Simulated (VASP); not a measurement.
A run of VASP 6.6.1 is set up as follows.

File INCAR:

```
SYSTEM = CuI
PREC = Accurate
ENCUT = 520
EDIFF = 1E-7
ISMEAR = -1
SIGMA = 0.08
LREAL = .FALSE.
LASPH = .TRUE.
NELM = 80
ALGO = Normal
ISIF = 2
LWAVE = .FALSE.
LCHARG = .FALSE.
GGA = CA
NBANDS = 26
```

File KPOINTS:

```
Automatic mesh
0
G
  3 5 5
  0 0 0
```

Contents of POSCAR:

```
CuI
1.0
    0.0000000000      6.0630000000      6.0630000000
    3.0315000000      0.0000000000      3.0315000000
    3.0315000000      3.0315000000      0.0000000000
Cu I
2 2
Direct
    0.1270146792      0.2504545604      0.2467174666
    0.6295312552      0.2436021771      0.2423397658
    0.0004564572      0.0013842982      0.0019731156
    0.4984644565     -0.0021639452      0.0026778822
```

Potentials or basis: VASP PAW LDA potentials, release 64 (Cu, I).

Launch:

```sh
$ cat potpaw_LDA.64/Cu/POTCAR potpaw_LDA.64/I/POTCAR > POTCAR
$ mpirun -np 1 vasp_std > vasp.out
```

Task: Predict the band gap on the k mesh.

Result: 0.99 eV.

Task: Predict the largest force.

Result: 0.107 eV/Å.

Task: What does it give for the pressure?

Result: -4.2 GPa.

Forces on the atoms (eV/Å):
```
Cu   0.047  0.006 -0.020
Cu   0.082 -0.009 -0.038
I   -0.045 -0.021 -0.004
I   -0.084  0.024  0.062
```

Caveat: the cell stands under tension; spin-orbit coupling is left out, which moves the levels of the heavy elements. A hybrid or GW would open this gap; LDA tends to underestimate it.

Timing: the LDA single point behind this (4 atoms in its input) needed 3.6 min (wall time) on one MPI rank of virtual AMD Turin. The host was shared with other jobs.
